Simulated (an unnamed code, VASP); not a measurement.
**La3ScAs4 in VASP and in the unnamed code**

```
Sc As La
1.0
     6.06155    0.00000    0.00000
     0.00000    6.06155    0.00000
     0.00000    0.00000    6.06155
Sc As La
1 4 3
Cartesian
  0.0000 0.0000 0.0000
  3.0308 3.0308 3.0308
  0.0000 0.0000 3.0308
  0.0000 3.0308 0.0000
  3.0308 0.0000 0.0000
  3.0308 3.0308 0.0000
  3.0308 0.0000 3.0308
  0.0000 3.0308 3.0308
```

Alike in both runs: task single point; functional r2SCAN; k mesh 4 × 4 × 4; occupations fermi-dirac, width 0.02 eV; no spin polarisation.

```csv
,VASP,unnamed code
version,VASP 6.6.1,unnamed code
potentials or method,"VASP PAW PBE potentials, release 64 (Sc_sv, As, La)","plane waves, PAW"
plane-wave cutoff (eV),520,500
valence electrons in the cell,64,104
```

```tsv
	VASP	unnamed code	unnamed code less VASP
pressure (GPa)	-0.1	0.0	+0.08
```

VASP's potentials were made for PBE, not for r2SCAN. The functional is the same, so the differences come from potentials, cutoffs and numerics. VASP's potentials hold 64 valence electrons a cell and the unnamed code's 104, so a difference there can come from the potentials and not from the codes.

Spin-orbit coupling is off throughout.

Time and hardware:

|  | VASP | unnamed code |
| --- | --- | --- |
| wall time | not given | 16 s |
| run on | 1 core | 2 threads |
| processor | Intel Xeon 6975P-C (Granite Rapids) | Arm Neoverse V1 |
| launch command | `mpirun -np 1 vasp_std > vasp.out` | `dft run input.yaml --threads 2 --pin off --max-ram 3686MiB --backend cpu --events-out ev --progress --plain --runs-dir out` |

Each run was timed once on a shared host, so it is rough. A time includes anything else that the run computed. The unnamed code was a development build. These times show the scale of the cost.
